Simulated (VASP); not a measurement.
# TiN (Fm-3m) in VASP: single point with PBEsol

Aim: the single point of TiN with PBEsol.

All numbers are computed with VASP 6.6.1; they aren't measurements. Logs are shortened: lines on timing, memory, paths and dates and some standing lists are left out, and cuts for length are marked.

**1. The cell of the first run**

It takes space group Fm-3m (No. 225, cubic). The conventional cell has a = 4.204 Å, b = 4.204 Å, c = 4.204 Å, α = 90.00°, β = 90.00°, γ = 90.00°. Ti (site symmetry m-3m) has 6 N at 2.10 Å within 2.8 Å. Within 2.8 Å of N (site symmetry m-3m) lie 6 Ti at 2.10 Å.

**2. Single point, PBEsol**

The input, INCAR:

```
ALGO     = Normal         # electronic algorithm
EDIFF    = 1E-6           # SCF threshold, eV
ENCUT    = 600            # plane-wave cutoff, eV
GGA      = PS             # functional
GGA_COMPAT= False        
ISIF     = 2              # what is computed and relaxed
ISMEAR   = 0              # smearing method
LASPH    = True           # aspherical terms in the spheres
LCHARG   = False          # write CHGCAR
LREAL    = False          # projectors in reciprocal space
LWAVE    = False          # write WAVECAR
NBANDS   = 16             # bands
NELM     = 120            # most SCF steps
PREC     = Accurate       # precision mode
SIGMA    = 0.1            # smearing width, eV
```

The input, KPOINTS:

```
k-points
0
Gamma
  18 18 18
```

The input, POSCAR:

```
TiN
1.0
    0.0000000000      2.1019140068      2.1019140068
    2.1019140068      0.0000000000      2.1019140068
    2.1019140068      2.1019140068      0.0000000000
Ti N
1 1
Direct
    0.0000000000      0.0000000000      0.0000000000
    0.5000000000      0.5000000000      0.5000000000
```

Potentials or basis: VASP PAW PBE potentials, release 64 (Ti_sv, N).

Run with:

```bash
$ cat potpaw_PBE.64/Ti_sv/POTCAR potpaw_PBE.64/N/POTCAR > POTCAR
$ mpirun -np 1 vasp_std > vasp.out
```

OUTCAR:

```text
EDIFF = 1E-6
   ENCUT = 600
   GGA = PS
   ISIF = 2
   ISMEAR = 0
   LASPH = True
   LREAL = False
   NELM = 120
   PREC = Accurate

 ion  position               nearest neighbor table
   1  0.000  0.000  0.000-   2 2.10   2 2.10   2 2.10   2 2.10   2 2.10   2 2.10
   2  0.500  0.500  0.500-   1 2.10   1 2.10   1 2.10   1 2.10   1 2.10   1 2.10

  LATTYP: Found a face centered cubic cell.
 ALAT       =     4.2038280136

  Lattice vectors:

 A1 = (   0.0000000000,   2.1019140068,   2.1019140068)
 A2 = (   2.1019140068,   0.0000000000,   2.1019140068)
 A3 = (   2.1019140068,   2.1019140068,   0.0000000000)

Analysis of symmetry for initial positions (statically):
=====================================================================
 Subroutine PRICEL returns:
 Original cell was already a primitive cell.

 Routine SETGRP: Setting up the symmetry group for a
 face centered cubic supercell.

 Subroutine GETGRP returns: Found 48 space group operations
 (whereof 48 operations were pure point group operations)
 out of a pool of 48 trial point group operations.

The static configuration has the point symmetry O_h .

Analysis of symmetry for dynamics (positions and initial velocities):
=====================================================================
 Subroutine PRICEL returns:
 Original cell was already a primitive cell.

 Routine SETGRP: Setting up the symmetry group for a
 face centered cubic supercell.

 Subroutine GETGRP returns: Found 48 space group operations
 (whereof 48 operations were pure point group operations)
 out of a pool of 48 trial point group operations.

The dynamic configuration has the point symmetry O_h .

 Subroutine INISYM returns: Found 48 space group operations
 (whereof 48 operations are pure point group operations),
 and found     1 'primitive' translations

----------------------------------------------------------------------------------------

                                     Primitive cell

  volume of cell :      18.5727

  direct lattice vectors                    reciprocal lattice vectors
     0.000000000  2.101914007  2.101914007    -0.237878428  0.237878428  0.237878428
     2.101914007  0.000000000  2.101914007     0.237878428 -0.237878428  0.237878428
     2.101914007  2.101914007  0.000000000     0.237878428  0.237878428 -0.237878428

  length of vectors
     2.972555295  2.972555295  2.972555295     0.412017524  0.412017524  0.412017524

  position of ions in fractional coordinates (direct lattice)
     0.000000000  0.000000000  0.000000000
     0.500000000  0.500000000  0.500000000

  ion indices of the primitive-cell ions
   primitive index   ion index
                 1           1
                 2           2

----------------------------------------------------------------------------------------

 KPOINTS: k-points

Automatic generation of k-mesh.
 Grid dimensions read from file:
 generate k-points for:   18   18   18

 Generating k-lattice:

  Cartesian coordinates                     Fractional coordinates (reciprocal lattice)
    -0.013215468  0.013215468  0.013215468     0.055555556  0.000000000  0.000000000
     0.013215468 -0.013215468  0.013215468     0.000000000  0.055555556  0.000000000
     0.013215468  0.013215468 -0.013215468     0.000000000  0.000000000  0.055555556

  Length of vectors
     0.022889862  0.022889862  0.022889862

  Shift w.r.t. Gamma in fractional coordinates (k-lattice)
     0.000000000  0.000000000  0.000000000

 Subroutine IBZKPT returns following result:
 ===========================================

 Found    195 irreducible k-points:

 Following reciprocal coordinates:
            Coordinates               Weight
  0.000000  0.000000  0.000000      1.000000
  0.055556  0.000000  0.000000      8.000000
  0.111111  0.000000  0.000000      8.000000
  0.166667  0.000000  0.000000      8.000000
  0.222222  0.000000  0.000000      8.000000
  0.277778  0.000000  0.000000      8.000000
[... 16 lines left out ...]
 -0.277778  0.055556  0.000000     24.000000
 -0.222222  0.055556  0.000000     24.000000
 [... further k-points ...]
   k-points           NKPTS =    195   k-points in BZ     NKDIM =    195   number of bands    NBANDS=     16
   number of dos      NEDOS =    301   number of ions     NIONS =      2
   total plane-waves  NPLWV =  13824
   dimension x,y,z NGX =    24 NGY =   24 NGZ =   24
   dimension x,y,z NGXF=    48 NGYF=   48 NGZF=   48
   ions per type =               1   1
   NGX,Y,Z   is equivalent  to a cutoff of  13.42, 13.42, 13.42 a.u.
   NGXF,Y,Z  is equivalent  to a cutoff of  26.84, 26.84, 26.84 a.u.
 SYSTEM =  unknown system
   PREC   = accura    normal or accurate (medium, high low for compatibility)
   ISTART =      0    job   : 0-new  1-cont  2-samecut
   ICHARG =      2    charge: 1-file 2-atom 10-const
   ISPIN  =      1    spin polarized calculation?
   LNONCOLLINEAR =      F non collinear calculations
   LSORBIT =      F    spin-orbit coupling
   LASPH  =      T    aspherical Exc in radial PAW
   ENCUT  =  600.0 eV  44.10 Ry    6.64 a.u.   5.94  5.94  5.94*2*pi/ulx,y,z
   NELM   =    120;   NELMIN=  2; NELMDL= -5     # of ELM steps
   EDIFF  = 0.1E-05   stopping-criterion for ELM
   LREAL  =      F    real-space projection
   EDIFFG = 0.1E-04   stopping-criterion for IOM
   NSW    =      0    number of steps for IOM
   IBRION =     -1    ionic relax: 0-MD 1-quasi-New 2-CG
   NFREE  =      0    steps in history (QN), initial steepest desc. (CG)
   ISIF   =      2    stress and relaxation
   ISYM   =      2    0-nonsym 1-usesym 2-fastsym
   POTIM  = 0.5000    time-step for ionic-motion
   TEBEG  =    0.0;   TEEND  =   0.0 temperature during run
   PSTRESS=    0.0 pullay stress
   NELECT =      17.0000    total number of electrons
   NUPDOWN=      -1.0000    fix difference up-down
   EMIN   =  10.00;   EMAX   =-10.00  energy-range for DOS
   EFERMI =   0.00;   METHOD = LEGACY
   ISMEAR =     0;   SIGMA  =   0.10  broadening in eV -4-tet -1-fermi 0-gaus
   EFERMI_NEDOS =   21; number of points for ismear=-14 and -15
   IALGO  =     38    algorithm
   IMIX   =      4    mixing-type and parameters
     AMIX     =   0.40;   BMIX     =  1.00
     AMIX_MAG =   1.60;   BMIX_MAG =  1.00
  volume/ion in A,a.u.               =       9.29        62.67
  Fermi-wavevector in a.u.,A,eV,Ry     =   1.589521  3.003759 34.376155  2.526576
  Thomas-Fermi vector in A             =   2.688357
   LORBIT       =      0    0 simple, 1 ext, 2 COOP (PROOUT), +10 PAW based schemes
   GGA     = PS    functional components
   LHFCALC =     F    Hartree Fock is set to
   AEXX    =    0.0000 exact exchange contribution
   IVDW    =     0    specifies the selected vdW correction
   LEPSILON=     F    determine dielectric tensor
   LRPA    =     F    only Hartree local field effects (RPA)
 non-spin polarized calculation
 Gauss-broadening in eV      SIGMA  =   0.10
  energy-cutoff  :      600.00
  volume of cell :       18.57
 maximum number of plane-waves:       636
   NGX = 11   NGY = 11   NGZ = 11

 number of electron      16.9999998 magnetization

 Free energy of the ion-electron system (eV)
  ---------------------------------------------------
  ext. energy  EPLUGINS =         0.00000000
  ---------------------------------------------------
  free energy    TOTEN  =       -20.78363577 eV

  energy without entropy =      -20.77962054  energy(sigma->0) =      -20.78162815

 E-fermi :  11.6756     XC(G=0): -13.3721

 val. band max:       11.6394515439   @ k =  -0.1667   0.1111   0.0000
 cond. band min:      11.6841421595   @ k =   0.4444   0.2222   0.1111
 fundamental gap:      0.0446906156
 Fermi energy:        11.6755754177

 k-point     1 :       0.0000    0.0000    0.0000
  band No.  band energies     occupation
      1     -45.8904      2.00000
      2     -21.9498      2.00000
      3     -21.9498      2.00000
      4     -21.9498      2.00000
      5      -5.5280      2.00000
      6       9.6247      2.00000
[... 8 lines left out ...]
     15      24.8153      0.00000
     16      31.7697      0.00000

 k-point     2 :       0.0556    0.0000    0.0000
  band No.  band energies     occupation
      1     -45.8870      2.00000
      2     -21.9730      2.00000
      3     -21.9517      2.00000
      4     -21.9517      2.00000
      5      -5.4638      2.00000
      6       9.2428      2.00000
[... 8 lines left out ...]
     15      24.8791      0.00000
     16      31.6706      0.00000

 k-point     3 :       0.1111    0.0000    0.0000
  band No.  band energies     occupation
      1     -45.8774      2.00000
      2     -22.0393      2.00000
      3     -21.9571      2.00000
      4     -21.9571      2.00000
      5      -5.2765      2.00000
      6       8.4346      2.00000
[... 8 lines left out ...]
     15      24.9969      0.00000
     16      31.3916      0.00000

 k-point     4 :       0.1667    0.0000    0.0000
  band No.  band energies     occupation
      1     -45.8625      2.00000
      2     -22.1395      2.00000
      3     -21.9654      2.00000
      4     -21.9654      2.00000
      5      -4.9804      2.00000
      6       7.4823      2.00000
[... 8 lines left out ...]
     15      25.0029      0.00000
     16      30.8177      0.00000
[... 324 lines left out ...]
 k-point    22 :      -0.3333    0.0556    0.0000
  band No.  band energies     occupation
      1     -45.7991      2.00000
      2     -22.5316      2.00000
      3     -22.0231      2.00000
      4     -21.9928      2.00000
      5      -3.5681      2.00000
      6       4.4725      2.00000
[... 8 lines left out ...]
     15      24.9250      0.00000
     16      27.3384      0.00000

 k-point    23 :      -0.2778    0.0556    0.0000
  band No.  band energies     occupation
      1     -45.8164      2.00000
      2     -22.4247      2.00000
      3     -22.0148      2.00000
      4     -21.9811      2.00000
      5      -3.9938      2.00000
      6       5.2311      2.00000
[... 8 lines left out ...]
     15      24.7139      0.00000
     16      28.1345      0.00000

 k-point    24 :      -0.2222    0.0556    0.0000
  band No.  band energies     occupation
      1     -45.8355      2.00000
      2     -22.3039      2.00000
      3     -22.0036      2.00000
      4     -21.9698      2.00000
      5      -4.4258      2.00000
      6       6.0954      2.00000
[... 8 lines left out ...]
     15      24.7879      0.00000
     16      28.9897      0.00000

 [... further k-points ...]

------------------------ aborting loop because EDIFF is reached ----------------------------------------

  FORCE on cell =-STRESS in cart. coord.  units (eV):
  Direction    XX          YY          ZZ          XY          YZ          ZX
  --------------------------------------------------------------------------------------
  -------------------------------------------------------------------------------------
  Total        0.0416433      0.0416433      0.0416433      0.0000000     -0.0000000      0.0000000
  in kB        3.5923672      3.5923672      3.5923672      0.0000000     -0.0000000      0.0000000
  external PRESSURE =       3.5923672 kB  Pullay stress =       0.0000000 kB

 VOLUME and BASIS-vectors are now :
 -----------------------------------------------------------------------------
  energy-cutoff  :      600.00
  volume of cell :       18.57
      direct lattice vectors                 reciprocal lattice vectors
     0.000000000  2.101914007  2.101914007    -0.237878428  0.237878428  0.237878428
     2.101914007  0.000000000  2.101914007     0.237878428 -0.237878428  0.237878428
     2.101914007  2.101914007  0.000000000     0.237878428  0.237878428 -0.237878428

 POSITION                                       TOTAL-FORCE (eV/Angst)
 -----------------------------------------------------------------------------------
      0.00000      0.00000      0.00000        -0.000000      0.000000     -0.000000
      2.10191      2.10191      2.10191         0.000000     -0.000000      0.000000
 -----------------------------------------------------------------------------------
    total drift:                                0.000000     -0.000000     -0.000000

  FREE ENERGIE OF THE ION-ELECTRON SYSTEM (eV)
  ---------------------------------------------------
  free  energy   TOTEN  =       -20.7836357744 eV

  energy  without entropy=      -20.7796205354  energy(sigma->0) =      -20.78162815
```

Run time: 39 s. Hardware: 1 thread of Intel Xeon 8481C, shared host; peak memory 0.19 GiB.

Results:

```yaml
Free_energy: -20.7836 eV
Pressure: 0.4 GPa
Band_gap_on_the_k_mesh: zero (an odd number of electrons rules out a gap without spin polarisation)
```

Levels at points of the mesh, in eV from the Fermi level:
| k point | band 5 | band 6 | band 7 | band 8 | band 9 | band 10 | band 11 | band 12 | band 13 | band 14 |
| --- | --- | --- | --- | --- | --- | --- | --- | --- | --- | --- |
| (0.00, 0.00, 0.00) | -17.20 | -2.05 | -2.05 | -2.05 | -0.65 | -0.65 | -0.65 | 0.60 | 0.60 | 5.70 |
| (0.50, 0.00, 0.00) | -14.58 | -8.28 | -5.63 | -5.63 | 1.78 | 1.78 | 2.49 | 6.00 | 6.00 | 6.13 |
| (0.50, 0.50, 0.00) | -15.76 | -5.90 | -3.25 | -3.25 | -3.23 | 1.72 | 2.52 | 2.52 | 3.86 | 10.89 |

Caveat: the PAW data sets were made with another functional, which shifts forces and pressure a little; an odd number of electrons without spin polarisation forces a metal; a magnetic or distorted state may lie lower.

The gap in the log of VASP goes by the Fermi energy; the results here count the filled bands.